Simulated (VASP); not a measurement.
# Ba2H3I (P-3m1) in VASP: further runs

Runs on Ba2H3I. Level: LDA. Tasks: single point.

All numbers are computed with VASP 6.6.1; they aren't measurements. Logs are shortened: lines on timing, memory, paths and dates and some standing lists are left out, and cuts for length are marked.

### Step 1. The cell of the first run

Symmetry: P-3m1, No. 164, trigonal system. The conventional cell has a = 4.188 Å, b = 4.188 Å, c = 7.238 Å, α = 90.00°, β = 90.00°, γ = 120.00°. Ba (site symmetry 3m) has 7 H at 2.42 to 2.77 Å and 3 I at 3.32 Å within 3.4 Å. H (site symmetry 3m) has 4 Ba at 2.42 to 2.52 Å and 3 H at 2.69 Å within 3.2 Å. H (site symmetry -3m) has 6 H at 2.69 Å and 6 Ba at 2.77 Å and 2 I at 3.62 Å within 3.7 Å. Within 4.4 Å of I (site symmetry -3m) lie 6 Ba at 3.32 Å and 8 H at 3.44 to 3.62 Å and 6 I at 4.19 Å.

### Step 2. Single point, LDA

INCAR reads:

```
SYSTEM = Ba2H3I
PREC = Accurate
ENCUT = 520
EDIFF = 1E-6
ISMEAR = 0
SIGMA = 0.01
LREAL = .False.
LASPH = .True.
NELM = 100
ALGO = Normal
ISIF = 2
LWAVE = .False.
LCHARG = .True.
LELF = .True.
LVHAR = .True.
NBANDS = 24
```

KPOINTS reads:

```
regular mesh
0
Gamma
  5 5 3
  0 0 0
```

POSCAR reads:

```
Ba2H3I
1.0
    4.1879348445      0.0000002665      0.0000000000
   -2.0939676530      3.6268578315      0.0000000000
    0.0000000000      0.0000000000      7.2384649979
Ba H I
2 3 1
Direct
    0.6666666667      0.3333333333      0.6865252809
    0.3333333333      0.6666666667      0.3134747191
    0.6666666667      0.3333333333      0.3378415849
    0.3333333333      0.6666666667      0.6621584151
    0.0000000000      0.0000000000      0.5000000000
    0.0000000000      0.0000000000      0.0000000000
```

Potentials or basis: VASP PAW LDA potentials, release 64 (Ba_sv, H, I).

Run with:

```console
cat potpaw_LDA.64/Ba_sv/POTCAR potpaw_LDA.64/H/POTCAR potpaw_LDA.64/I/POTCAR > POTCAR
mpirun -np 1 vasp_std > vasp.out
```

OUTCAR:

```text
SYSTEM = Ba2H3I
   PREC = Accurate
   ENCUT = 520
   EDIFF = 1E-6
   ISMEAR = 0
   LREAL = .False.
   LASPH = .True.
   NELM = 100
   ISIF = 2

 ion  position               nearest neighbor table
   1  0.667  0.333  0.687-   4 2.42   4 2.42   4 2.42   3 2.52   5 2.77   5 2.77   5 2.77   6 3.32
                             6 3.32   6 3.32   2 3.62   2 3.62   2 3.62
   2  0.333  0.667  0.313-   3 2.42   3 2.42   3 2.42   4 2.52   5 2.77   5 2.77   5 2.77   6 3.32
                             6 3.32   6 3.32   1 3.62   1 3.62   1 3.62
   3  0.667  0.333  0.338-   2 2.42   2 2.42   2 2.42   1 2.52
   4  0.333  0.667  0.662-   1 2.42   1 2.42   1 2.42   2 2.52
   5  0.000  0.000  0.500-   1 2.77   2 2.77   2 2.77   1 2.77   1 2.77   2 2.77
   6  0.000  0.000  0.000-   1 3.32   2 3.32   2 3.32   1 3.32   1 3.32   2 3.32

  LATTYP: Found a hexagonal cell.
 ALAT       =     4.1879348445
 C/A-ratio  =     1.7284091722

  Lattice vectors:

 A1 = (   4.1879348445,   0.0000002665,   0.0000000000)
 A2 = (  -2.0939676530,   3.6268578315,   0.0000000000)
 A3 = (   0.0000000000,   0.0000000000,   7.2384649979)

Analysis of symmetry for initial positions (statically):
=====================================================================
 Subroutine PRICEL returns:
 Original cell was already a primitive cell.

 Routine SETGRP: Setting up the symmetry group for a
 hexagonal supercell.

 Subroutine GETGRP returns: Found 12 space group operations
 (whereof 12 operations were pure point group operations)
 out of a pool of 24 trial point group operations.

The static configuration has the point symmetry D_3d.

Analysis of symmetry for dynamics (positions and initial velocities):
=====================================================================
 Subroutine PRICEL returns:
 Original cell was already a primitive cell.

 Routine SETGRP: Setting up the symmetry group for a
 hexagonal supercell.

 Subroutine GETGRP returns: Found 12 space group operations
 (whereof 12 operations were pure point group operations)
 out of a pool of 24 trial point group operations.

The dynamic configuration has the point symmetry D_3d.

 Subroutine INISYM returns: Found 12 space group operations
 (whereof 12 operations are pure point group operations),
 and found     1 'primitive' translations

----------------------------------------------------------------------------------------

                                     Primitive cell

  volume of cell :     109.9454

  direct lattice vectors                    reciprocal lattice vectors
     4.187934844  0.000000267  0.000000000     0.238781166  0.137860390  0.000000000
    -2.093967653  3.626857832  0.000000000    -0.000000018  0.275720751  0.000000000
     0.000000000  0.000000000  7.238464998     0.000000000  0.000000000  0.138150837

  length of vectors
     4.187934845  4.187934844  7.238464998     0.275720751  0.275720751  0.138150837

  position of ions in fractional coordinates (direct lattice)
     0.666666667  0.333333333  0.686525281
     0.333333333  0.666666667  0.313474719
     0.666666667  0.333333333  0.337841585
     0.333333333  0.666666667  0.662158415
     0.000000000  0.000000000  0.500000000
     0.000000000  0.000000000  0.000000000

  ion indices of the primitive-cell ions
   primitive index   ion index
                 1           1
                 2           2
                 3           3
                 4           4
                 5           5
                 6           6

----------------------------------------------------------------------------------------

 KPOINTS: regular mesh

Automatic generation of k-mesh.
 Grid dimensions read from file:
 generate k-points for:    5    5    3

 Generating k-lattice:

  Cartesian coordinates                     Fractional coordinates (reciprocal lattice)
     0.047756233  0.027572078  0.000000000     0.200000000 -0.000000000  0.000000000
    -0.000000004  0.055144150  0.000000000     0.000000000  0.200000000  0.000000000
     0.000000000  0.000000000  0.046050279     0.000000000  0.000000000  0.333333333

  Length of vectors
     0.055144150  0.055144150  0.046050279

  Shift w.r.t. Gamma in fractional coordinates (k-lattice)
     0.000000000  0.000000000  0.000000000

 Subroutine IBZKPT returns following result:
 ===========================================

 Found     12 irreducible k-points:

 Following reciprocal coordinates:
            Coordinates               Weight
  0.000000  0.000000  0.000000      1.000000
  0.200000  0.000000  0.000000      6.000000
  0.400000  0.000000  0.000000      6.000000
  0.200000  0.200000  0.000000      6.000000
  0.400000  0.200000  0.000000      6.000000
  0.000000  0.000000  0.333333      2.000000
  0.200000  0.000000  0.333333      6.000000
  0.000000  0.200000  0.333333      6.000000
  0.400000  0.000000  0.333333      6.000000
  0.000000  0.400000  0.333333      6.000000
  0.200000  0.200000  0.333333     12.000000
  0.400000  0.200000  0.333333     12.000000
   k-points           NKPTS =     12   k-points in BZ     NKDIM =     12   number of bands    NBANDS=     24
   number of dos      NEDOS =    301   number of ions     NIONS =      6
   total plane-waves  NPLWV =  55296
   dimension x,y,z NGX =    32 NGY =   32 NGZ =   54
   dimension x,y,z NGXF=    64 NGYF=   64 NGZF=  108
   ions per type =               2   3   1
   NGX,Y,Z   is equivalent  to a cutoff of  12.70, 12.70, 12.40 a.u.
   NGXF,Y,Z  is equivalent  to a cutoff of  25.41, 25.41, 24.80 a.u.
 SYSTEM =  Ba2H3I
   PREC   = accura    normal or accurate (medium, high low for compatibility)
   ISTART =      0    job   : 0-new  1-cont  2-samecut
   ICHARG =      2    charge: 1-file 2-atom 10-const
   ISPIN  =      1    spin polarized calculation?
   LNONCOLLINEAR =      F non collinear calculations
   LSORBIT =      F    spin-orbit coupling
   LASPH  =      T    aspherical Exc in radial PAW
   ENCUT  =  520.0 eV  38.22 Ry    6.18 a.u.   7.79  7.79 13.46*2*pi/ulx,y,z
   NELM   =    100;   NELMIN=  2; NELMDL= -5     # of ELM steps
   EDIFF  = 0.1E-05   stopping-criterion for ELM
   LREAL  =      F    real-space projection
   EDIFFG = 0.1E-04   stopping-criterion for IOM
   NSW    =      0    number of steps for IOM
   IBRION =     -1    ionic relax: 0-MD 1-quasi-New 2-CG
   NFREE  =      0    steps in history (QN), initial steepest desc. (CG)
   ISIF   =      2    stress and relaxation
   ISYM   =      2    0-nonsym 1-usesym 2-fastsym
   POTIM  = 0.5000    time-step for ionic-motion
   TEBEG  =    0.0;   TEEND  =   0.0 temperature during run
   PSTRESS=    0.0 pullay stress
   NELECT =      30.0000    total number of electrons
   NUPDOWN=      -1.0000    fix difference up-down
   EMIN   =  10.00;   EMAX   =-10.00  energy-range for DOS
   EFERMI =   0.00;   METHOD = LEGACY
   ISMEAR =     0;   SIGMA  =   0.01  broadening in eV -4-tet -1-fermi 0-gaus
   EFERMI_NEDOS =   21; number of points for ismear=-14 and -15
   IALGO  =     38    algorithm
   IMIX   =      4    mixing-type and parameters
     AMIX     =   0.40;   BMIX     =  1.00
     AMIX_MAG =   1.60;   BMIX_MAG =  1.00
  volume/ion in A,a.u.               =      18.32       123.66
  Fermi-wavevector in a.u.,A,eV,Ry     =   1.061833  2.006574 15.340427  1.127490
  Thomas-Fermi vector in A             =   2.197263
   LORBIT       =      0    0 simple, 1 ext, 2 COOP (PROOUT), +10 PAW based schemes
   GGA     = CA    functional components
   LHFCALC =     F    Hartree Fock is set to
   AEXX    =    0.0000 exact exchange contribution
   IVDW    =     0    specifies the selected vdW correction
   LEPSILON=     F    determine dielectric tensor
   LRPA    =     F    only Hartree local field effects (RPA)
 non-spin polarized calculation
 Gauss-broadening in eV      SIGMA  =   0.01
  energy-cutoff  :      520.00
  volume of cell :      109.95
 maximum number of plane-waves:      2997
 NGX is ok and might be reduce to    32

 number of electron      30.0000000 magnetization

 Free energy of the ion-electron system (eV)
  ---------------------------------------------------
  ext. energy  EPLUGINS =         0.00000000
  ---------------------------------------------------
  free energy    TOTEN  =       -21.95813183 eV

  energy without entropy =      -21.95813183  energy(sigma->0) =      -21.95813183

 E-fermi :   3.7625     XC(G=0):  -9.8294

 val. band max:        3.6347207632   @ k =   0.0000   0.0000   0.3333
 cond. band min:       5.7056174377   @ k =   0.0000   0.4000   0.3333
 fundamental gap:      2.0708966745
 Fermi energy:         3.7624902540

 k-point     1 :       0.0000    0.0000    0.0000
  band No.  band energies     occupation
      1     -23.1699      2.00000
      2     -22.9057      2.00000
      3     -10.7012      2.00000
      4      -8.3071      2.00000
      5      -8.1638      2.00000
      6      -8.1638      2.00000
[... 16 lines left out ...]
     23       9.8050      0.00000
     24       9.9163      0.00000

 k-point     2 :       0.2000    0.0000    0.0000
  band No.  band energies     occupation
      1     -23.1193      2.00000
      2     -22.8987      2.00000
      3     -10.5000      2.00000
      4      -8.9164      2.00000
      5      -8.6459      2.00000
      6      -8.2797      2.00000
[... 16 lines left out ...]
     23       8.9189      0.00000
     24       9.7460      0.00000

 k-point     3 :       0.4000    0.0000    0.0000
  band No.  band energies     occupation
      1     -23.0197      2.00000
      2     -22.9035      2.00000
      3     -10.2354      2.00000
      4      -9.2472      2.00000
      5      -9.0471      2.00000
      6      -8.4382      2.00000
[... 16 lines left out ...]
     23       9.9181      0.00000
     24      10.3499      0.00000
[... 190 lines left out ...]
 k-point    11 :       0.2000    0.2000    0.3333
  band No.  band energies     occupation
      1     -23.0388      2.00000
      2     -22.9028      2.00000
      3     -10.2936      2.00000
      4      -9.2094      2.00000
      5      -8.8052      2.00000
      6      -8.4515      2.00000
[... 16 lines left out ...]
     23      10.1707      0.00000
     24      10.5616      0.00000

 k-point    12 :       0.4000    0.2000    0.3333
  band No.  band energies     occupation
      1     -22.9724      2.00000
      2     -22.9212      2.00000
      3     -10.1711      2.00000
      4      -9.2615      2.00000
      5      -9.0347      2.00000
      6      -8.6787      2.00000
[... 16 lines left out ...]
     23      10.3995      0.00000
     24      10.8307      0.00000

------------------------ aborting loop because EDIFF is reached ----------------------------------------

  FORCE on cell =-STRESS in cart. coord.  units (eV):
  Direction    XX          YY          ZZ          XY          YZ          ZX
  --------------------------------------------------------------------------------------
  -------------------------------------------------------------------------------------
  Total        6.2789203      6.2789203      6.3467339      0.0000000     -0.0000000     -0.0000000
  in kB       91.4994762     91.4994762     92.4876887      0.0000000     -0.0000000     -0.0000000
  external PRESSURE =      91.8288804 kB  Pullay stress =       0.0000000 kB

 VOLUME and BASIS-vectors are now :
 -----------------------------------------------------------------------------
  energy-cutoff  :      520.00
  volume of cell :      109.95
      direct lattice vectors                 reciprocal lattice vectors
     4.187934844  0.000000267  0.000000000     0.238781166  0.137860390  0.000000000
    -2.093967653  3.626857832  0.000000000    -0.000000018  0.275720751  0.000000000
     0.000000000  0.000000000  7.238464998     0.000000000  0.000000000  0.138150837

 POSITION                                       TOTAL-FORCE (eV/Angst)
 -----------------------------------------------------------------------------------
      2.09397      1.20895      4.96939         0.000000      0.000000      0.089853
     -0.00000      2.41791      2.26908        -0.000000     -0.000000     -0.089853
      2.09397      1.20895      2.44545        -0.000000      0.000000     -0.019210
     -0.00000      2.41791      4.79301         0.000000     -0.000000      0.019210
      0.00000      0.00000      3.61923        -0.000000     -0.000000     -0.000000
      0.00000      0.00000      0.00000        -0.000000     -0.000000     -0.000000
 -----------------------------------------------------------------------------------
    total drift:                               -0.000000      0.000000      0.000000

  FREE ENERGIE OF THE ION-ELECTRON SYSTEM (eV)
  ---------------------------------------------------
  free  energy   TOTEN  =       -21.9581318260 eV

  energy  without entropy=      -21.9581318260  energy(sigma->0) =      -21.95813183
```

It took 41 s on 1 thread of Intel Xeon Platinum 8259CL at 2.50GHz (Skylake/Cascade Lake), shared host; peak memory 0.2 GiB.

Results:

```
Free energy            : -21.9581 eV
Pressure               : 9.2 GPa
Largest force          : 0.090 eV/Å
Band gap on the k mesh : 2.07 eV (least direct gap 2.33 eV)
```

Forces in eV/Å, atoms in the order of the input:
```
Ba   0.000  0.000  0.090
Ba   0.000  0.000 -0.090
H    0.000  0.000 -0.019
H    0.000  0.000  0.019
H    0.000  0.000  0.000
I    0.000  0.000  0.000
```

Stress tensor (GPa, compression positive):
```
9.15 0.00 0.00
0.00 9.15 0.00
0.00 0.00 9.25
```

Caveat: the cell stands under pressure; spin-orbit coupling is left out, which moves the levels of the heavy elements. A k mesh can miss the band edges.

(Continued in part 2 of 2.)
